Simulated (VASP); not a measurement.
# La (Im-3m) in VASP: notebook

Runs on La. Level: r2SCAN. Tasks: single point.

Program: VASP 6.6.1. These are calculated values, not measurements. Logs are shortened: lines on timing, memory, paths and dates and some standing lists are left out, and cuts for length are marked.

### 1 The cell of the first run

It takes space group Im-3m (No. 229, cubic). The conventional cell has a = 4.247 Å, b = 4.247 Å, c = 4.247 Å, α = 90.00°, β = 90.00°, γ = 90.00°. Within 4.8 Å of La (site symmetry m-3m) lie 14 La at 3.68 to 4.25 Å.

This isn't the form of La at room conditions, which is double hcp.

### 2 Single point, r2SCAN, collinear spin (38.31 Å³/atom)

File POSCAR:

```
La
1.0
   -2.1235768607      2.1235768607      2.1235768607
    2.1235768607     -2.1235768607      2.1235768607
    2.1235768607      2.1235768607     -2.1235768607
La
1
Direct
    0.0000000000      0.0000000000      0.0000000000
```

File INCAR.step1:

```
PREC     = Accurate       # precision mode
ENCUT    = 520            # plane-wave cutoff, eV
ISMEAR   = -1             # smearing method
SIGMA    = 0.05           # smearing width, eV
LREAL    = False          # projectors in reciprocal space
LASPH    = True           # aspherical terms in the spheres
NELM     = 150            # most SCF steps
ISPIN    = 2              # spin polarisation
MAGMOM   = 0.333          # initial moments
LMAXMIX  = 6              # l up to which the mixer works
NBANDS   = 16             # bands
GGA      = PE             # functional
ALGO     = Normal         # electronic algorithm
EDIFF    = 1E-4           # SCF threshold, eV
LWAVE    = True           # write WAVECAR
LCHARG   = False          # write CHGCAR
```

File INCAR.step2:

```
PREC     = Accurate       # precision mode
ENCUT    = 520            # plane-wave cutoff, eV
EDIFF    = 1E-6           # SCF threshold, eV
ISMEAR   = -1             # smearing method
SIGMA    = 0.05           # smearing width, eV
LREAL    = False          # projectors in reciprocal space
LASPH    = True           # aspherical terms in the spheres
NELM     = 150            # most SCF steps
ALGO     = Normal         # electronic algorithm
ISIF     = 2              # what is computed and relaxed
LWAVE    = False          # write WAVECAR
LCHARG   = True           # write CHGCAR
ISPIN    = 2              # spin polarisation
MAGMOM   = 0.333          # initial moments
LORBIT   = 11             # projections on sites
LMAXMIX  = 6              # l up to which the mixer works
METAGGA  = R2SCAN         # meta-GGA
LMIXTAU  = True         
LELF     = True           # ELF
LVHAR    = True         
NBANDS   = 16             # bands
ISTART   = 1
```

File KPOINTS:

```
regular mesh
0
Gamma
  17 17 17
```

Potentials or basis: VASP PAW PBE potentials, release 64 (La).

Command:

```bash
cat potpaw_PBE.64/La/POTCAR > POTCAR
cp INCAR.step1 INCAR
mpirun -np 1 vasp_std > vasp.out
cp INCAR.step2 INCAR
mpirun -np 1 vasp_std > vasp.out
```

OUTCAR:

```text
PREC = Accurate
   ENCUT = 520
   EDIFF = 1E-6
   ISMEAR = -1
   LREAL = False
   LASPH = True
   NELM = 150
   ISIF = 2
   ISPIN = 2
   LORBIT = 11
   METAGGA = R2SCAN
   ISTART = 1

 ion  position               nearest neighbor table
   1  0.000  0.000  0.000-

  LATTYP: Found a body centered cubic cell.
 ALAT       =     4.2471537214

  Lattice vectors:

 A1 = (  -2.1235768607,   2.1235768607,   2.1235768607)
 A2 = (   2.1235768607,  -2.1235768607,   2.1235768607)
 A3 = (   2.1235768607,   2.1235768607,  -2.1235768607)

Analysis of symmetry for initial positions (statically):
=====================================================================
 Subroutine PRICEL returns:
 Original cell was already a primitive cell.

 Routine SETGRP: Setting up the symmetry group for a
 body centered cubic supercell.

 Subroutine GETGRP returns: Found 48 space group operations
 (whereof 48 operations were pure point group operations)
 out of a pool of 48 trial point group operations.

The static configuration has the point symmetry O_h .

Analysis of symmetry for dynamics (positions and initial velocities):
=====================================================================
 Subroutine PRICEL returns:
 Original cell was already a primitive cell.

 Routine SETGRP: Setting up the symmetry group for a
 body centered cubic supercell.

 Subroutine GETGRP returns: Found 48 space group operations
 (whereof 48 operations were pure point group operations)
 out of a pool of 48 trial point group operations.

The dynamic configuration has the point symmetry O_h .

Analysis of structural, dynamic, and magnetic symmetry:
=====================================================================
 Subroutine PRICEL returns:
 Original cell was already a primitive cell.

 Routine SETGRP: Setting up the symmetry group for a
 body centered cubic supercell.

 Subroutine GETGRP returns: Found 48 space group operations
 (whereof 48 operations were pure point group operations)
 out of a pool of 48 trial point group operations.

The overall configuration has the point symmetry O_h .

 Subroutine INISYM returns: Found 48 space group operations
 (whereof 48 operations are pure point group operations),
 and found     1 'primitive' translations

----------------------------------------------------------------------------------------

                                     Primitive cell

  volume of cell :      38.3057

  direct lattice vectors                    reciprocal lattice vectors
    -2.123576861  2.123576861  2.123576861     0.000000000  0.235451803  0.235451803
     2.123576861 -2.123576861  2.123576861     0.235451803  0.000000000  0.235451803
     2.123576861  2.123576861 -2.123576861     0.235451803  0.235451803  0.000000000

  length of vectors
     3.678143017  3.678143017  3.678143017     0.332979133  0.332979133  0.332979133

  position of ions in fractional coordinates (direct lattice)
     0.000000000  0.000000000  0.000000000

  ion indices of the primitive-cell ions
   primitive index   ion index
                 1           1

----------------------------------------------------------------------------------------

 KPOINTS: regular mesh

Automatic generation of k-mesh.
 Grid dimensions read from file:
 generate k-points for:   17   17   17

 Generating k-lattice:

  Cartesian coordinates                     Fractional coordinates (reciprocal lattice)
     0.000000000  0.013850106  0.013850106     0.058823529  0.000000000  0.000000000
     0.013850106  0.000000000  0.013850106     0.000000000  0.058823529  0.000000000
     0.013850106  0.013850106  0.000000000     0.000000000  0.000000000  0.058823529

  Length of vectors
     0.019587008  0.019587008  0.019587008

  Shift w.r.t. Gamma in fractional coordinates (k-lattice)
     0.000000000  0.000000000  0.000000000

 Subroutine IBZKPT returns following result:
 ===========================================

 Found    165 irreducible k-points:

 Following reciprocal coordinates:
            Coordinates               Weight
  0.000000  0.000000  0.000000      1.000000
  0.058824  0.000000  0.000000     12.000000
  0.117647  0.000000  0.000000     12.000000
  0.176471  0.000000  0.000000     12.000000
  0.235294  0.000000  0.000000     12.000000
  0.294118  0.000000  0.000000     12.000000
[... 16 lines left out ...]
  0.411765  0.117647  0.000000     48.000000
  0.176471  0.176471  0.000000     24.000000
 [... further k-points ...]
   k-points           NKPTS =    165   k-points in BZ     NKDIM =    165   number of bands    NBANDS=     16
   number of dos      NEDOS =    301   number of ions     NIONS =      1
   total plane-waves  NPLWV =  21952
   dimension x,y,z NGX =    28 NGY =   28 NGZ =   28
   dimension x,y,z NGXF=    56 NGYF=   56 NGZF=   56
   ions per type =               1
   NGX,Y,Z   is equivalent  to a cutoff of  12.66, 12.66, 12.66 a.u.
   NGXF,Y,Z  is equivalent  to a cutoff of  25.31, 25.31, 25.31 a.u.
 SYSTEM =  unknown system
   PREC   = accura    normal or accurate (medium, high low for compatibility)
   ISTART =      1    job   : 0-new  1-cont  2-samecut
   ICHARG =      0    charge: 1-file 2-atom 10-const
   ISPIN  =      2    spin polarized calculation?
   LNONCOLLINEAR =      F non collinear calculations
   LSORBIT =      F    spin-orbit coupling
   LASPH  =      T    aspherical Exc in radial PAW
   ENCUT  =  520.0 eV  38.22 Ry    6.18 a.u.   6.84  6.84  6.84*2*pi/ulx,y,z
   NELM   =    150;   NELMIN=  2; NELMDL=  0     # of ELM steps
   EDIFF  = 0.1E-05   stopping-criterion for ELM
   LREAL  =      F    real-space projection
   EDIFFG = 0.1E-04   stopping-criterion for IOM
   NSW    =      0    number of steps for IOM
   IBRION =     -1    ionic relax: 0-MD 1-quasi-New 2-CG
   NFREE  =      0    steps in history (QN), initial steepest desc. (CG)
   ISIF   =      2    stress and relaxation
   ISYM   =      2    0-nonsym 1-usesym 2-fastsym
   POTIM  = 0.5000    time-step for ionic-motion
   TEBEG  =    0.0;   TEEND  =   0.0 temperature during run
   PSTRESS=    0.0 pullay stress
   NELECT =      11.0000    total number of electrons
   NUPDOWN=      -1.0000    fix difference up-down
   EMIN   =  10.00;   EMAX   =-10.00  energy-range for DOS
   EFERMI =   0.00;   METHOD = LEGACY
   ISMEAR =    -1;   SIGMA  =   0.05  broadening in eV -4-tet -1-fermi 0-gaus
   EFERMI_NEDOS =   21; number of points for ismear=-14 and -15
   IALGO  =     38    algorithm
   IMIX   =      4    mixing-type and parameters
     AMIX     =   0.40;   BMIX     =  1.00
     AMIX_MAG =   1.60;   BMIX_MAG =  1.00
  volume/ion in A,a.u.               =      38.31       258.50
  Fermi-wavevector in a.u.,A,eV,Ry     =   1.080068  2.041032 15.871832  1.166547
  Thomas-Fermi vector in A             =   2.216049
   LORBIT       =     11    0 simple, 1 ext, 2 COOP (PROOUT), +10 PAW based schemes
   METAGGA = R2SCAN    functional components
   LHFCALC =     F    Hartree Fock is set to
   AEXX    =    0.0000 exact exchange contribution
   IVDW    =     0    specifies the selected vdW correction
   LEPSILON=     F    determine dielectric tensor
   LRPA    =     F    only Hartree local field effects (RPA)
 spin polarized calculation
  energy-cutoff  :      520.00
  volume of cell :       38.31
 maximum number of plane-waves:      1055
   NGX = 13   NGY = 13   NGZ = 13

 number of electron      10.9999999 magnetization       0.5412367

 Free energy of the ion-electron system (eV)
  ---------------------------------------------------
  ext. energy  EPLUGINS =         0.00000000
  ---------------------------------------------------
  free energy    TOTEN  =       -29.64582498 eV

  energy without entropy =      -29.63328472  energy(sigma->0) =      -29.63955485

 E-fermi :   7.7045     XC(G=0): -10.0873

 val. band max:        7.7031851813   @ k =   0.3529   0.2941   0.0000
 cond. band min:       7.7084881608   @ k =  -0.2941   0.4706   0.0588
 fundamental gap:      0.0053029795
 Fermi energy:         7.7044638258

 spin component 1

 k-point     1 :       0.0000    0.0000    0.0000
  band No.  band energies     occupation
      1     -26.5340      1.00000
      2      -9.1101      1.00000
      3      -9.1101      1.00000
      4      -9.1101      1.00000
      5       4.0761      1.00000
      6       9.1029      0.00000
[... 8 lines left out ...]
     15      10.3176      0.00000
     16      11.4270      0.00000

 k-point     2 :       0.0588    0.0000    0.0000
  band No.  band energies     occupation
      1     -26.5273      1.00000
      2      -9.1617      1.00000
      3      -9.1248      1.00000
      4      -9.1108      1.00000
      5       4.1887      1.00000
      6       8.9233      0.00000
[... 8 lines left out ...]
     15      10.3545      0.00000
     16      11.3720      0.00000
[... 387 lines left out ...]
      5       5.9246      1.00000
      6       7.4067      0.99741
[... 8 lines left out ...]
     15      11.5681      0.00000
     16      12.4993      0.00000

 k-point    24 :       0.1765    0.1765    0.0000
  band No.  band energies     occupation
      1     -26.3959      1.00000
      2      -9.9858      1.00000
      3      -9.3986      1.00000
      4      -9.2031      1.00000
      5       6.0995      1.00000
      6       7.6221      0.83861
[... 8 lines left out ...]
     15      11.2290      0.00000
     16      12.1685      0.00000

 [... further k-points ...]

 spin component 2

 k-point     1 :       0.0000    0.0000    0.0000
  band No.  band energies     occupation
      1     -26.3851      1.00000
      2      -8.9300      1.00000
      3      -8.9300      1.00000
      4      -8.9300      1.00000
      5       4.5491      1.00000
      6       9.5257      0.00000
[... 8 lines left out ...]
     15      10.4271      0.00000
     16      11.4832      0.00000

 k-point     2 :       0.0588    0.0000    0.0000
  band No.  band energies     occupation
      1     -26.3787      1.00000
      2      -8.9786      1.00000
      3      -8.9436      1.00000
      4      -8.9309      1.00000
      5       4.6596      1.00000
      6       9.3351      0.00000
[... 8 lines left out ...]
     15      10.4843      0.00000
     16      11.4332      0.00000
[... 387 lines left out ...]
      5       6.3691      1.00000
      6       7.9585      0.00617
[... 8 lines left out ...]
     15      11.8325      0.00000
     16      12.7444      0.00000

 k-point    24 :       0.1765    0.1765    0.0000
  band No.  band energies     occupation
      1     -26.2545      1.00000
      2      -9.7590      1.00000
      3      -9.2014      1.00000
      4      -9.0215      1.00000
      5       6.5571      1.00000
      6       8.0150      0.00200
[... 8 lines left out ...]
     15      11.4196      0.00000
     16      12.3403      0.00000

 [... further k-points ...]

------------------------ aborting loop because EDIFF is reached ----------------------------------------

  FORCE on cell =-STRESS in cart. coord.  units (eV):
  Direction    XX          YY          ZZ          XY          YZ          ZX
  --------------------------------------------------------------------------------------
  -------------------------------------------------------------------------------------
  Total        0.0060643      0.0060643      0.0060643      0.0000000      0.0000000     -0.0000000
  in kB        0.2536453      0.2536453      0.2536453      0.0000000      0.0000000     -0.0000000
  external PRESSURE =       0.2536453 kB  Pullay stress =       0.0000000 kB

 VOLUME and BASIS-vectors are now :
 -----------------------------------------------------------------------------
  energy-cutoff  :      520.00
  volume of cell :       38.31
      direct lattice vectors                 reciprocal lattice vectors
    -2.123576861  2.123576861  2.123576861     0.000000000  0.235451803  0.235451803
     2.123576861 -2.123576861  2.123576861     0.235451803  0.000000000  0.235451803
     2.123576861  2.123576861 -2.123576861     0.235451803  0.235451803  0.000000000

 POSITION                                       TOTAL-FORCE (eV/Angst)
 -----------------------------------------------------------------------------------
      0.00000      0.00000      0.00000        -0.000000      0.000000      0.000000
 -----------------------------------------------------------------------------------
    total drift:                                0.000000     -0.000000     -0.000000

  FREE ENERGIE OF THE ION-ELECTRON SYSTEM (eV)
  ---------------------------------------------------
  free  energy   TOTEN  =       -29.6458249844 eV

  energy  without entropy=      -29.6332847229  energy(sigma->0) =      -29.63955485

 total charge

# of ion       s       p       d       f       tot
--------------------------------------------------
    1        2.040   5.583   0.858   0.070   8.550

 magnetization (x)

# of ion       s       p       d       f       tot
--------------------------------------------------
    1        0.002   0.008   0.218   0.020   0.248
```

Wall time 10 min (1 thread of Intel Xeon Platinum 8488C (Sapphire Rapids), shared host); peak memory 0.32 GiB.

Results:

```yaml
Free_energy: -29.6458 eV
Pressure: 0.0 GPa
Net_moment: 0.54 μB per cell
Site_moments: La +0.25 μB
Valence_electrons_inside_the_program's_atomic_spheres: La 8.55
```

Caveat: the PAW data sets were made with another functional, which shifts forces and pressure a little; spin-orbit coupling is left out, which moves the levels of the heavy elements.

### 3 Single point, r2SCAN, collinear spin (39.84 Å³/atom)

This run uses another cell than the first one, of 39.84 Å³/atom.

File POSCAR:

```
La
1.0
   -2.1515218662      2.1515218662      2.1515218662
    2.1515218662     -2.1515218662      2.1515218662
    2.1515218662      2.1515218662     -2.1515218662
La
1
Direct
    0.0000000000      0.0000000000      0.0000000000
```

File INCAR.step1:

```
PREC = Accurate ; ENCUT = 520
ISMEAR = -1 ; SIGMA = 0.05
LREAL = F ; LASPH = T
NELM = 150 ; ISPIN = 2
MAGMOM = 0.333 ; LMAXMIX = 6
NBANDS = 16 ; GGA = PE
ALGO = Normal ; EDIFF = 1E-4
LWAVE = T ; LCHARG = F
```

File INCAR.step2:

```
PREC = Accurate ; ENCUT = 520
EDIFF = 1E-6 ; ISMEAR = -1
SIGMA = 0.05 ; LREAL = F
LASPH = T ; NELM = 150
ALGO = Normal ; ISIF = 2
LWAVE = F ; LCHARG = T
ISPIN = 2 ; MAGMOM = 0.333
LORBIT = 11 ; LMAXMIX = 6
METAGGA = R2SCAN ; LMIXTAU = T
LELF = T ; LVHAR = T
NBANDS = 16 ; ISTART = 1
```

File KPOINTS:

```
Automatic mesh
0
Gamma
  17 17 17
```

Potentials or basis: VASP PAW PBE potentials, release 64 (La).

Command:

```bash
cat potpaw_PBE.64/La/POTCAR > POTCAR
cp INCAR.step1 INCAR
mpirun -np 1 vasp_std > vasp.out
cp INCAR.step2 INCAR
mpirun -np 1 vasp_std > vasp.out
```

It took 12 min on 1 thread of Intel Xeon Platinum 8488C (Sapphire Rapids), shared host; peak memory 0.32 GiB.

It converged, with:

```yaml
Free_energy: -29.6415 eV
Pressure: -0.9 GPa
Net_moment: 0.54 μB per cell
Site_moments: La +0.24 μB
Valence_electrons_inside_the_program's_atomic_spheres: La 8.52
```

Levels at points of the mesh, in eV from the Fermi level:
Spin up:
```
           k point  band 2  band 3  band 4  band 5  band 6  band 7  band 8  band 9  band 10  band 11
(0.00, 0.00, 0.00)  -16.95  -16.95  -16.95   -3.65    1.36    1.36    1.36    1.59     1.59     1.59
```
Spin down:
| k point | band 3 | band 4 | band 5 | band 6 | band 7 | band 8 |
| --- | --- | --- | --- | --- | --- | --- |
| (0.00, 0.00, 0.00) | -16.77 | -16.77 | -3.19 | 1.76 | 1.76 | 1.76 |

Caveat: the PAW data sets were made with another functional, which shifts forces and pressure a little; spin-orbit coupling is left out, which moves the levels of the heavy elements.
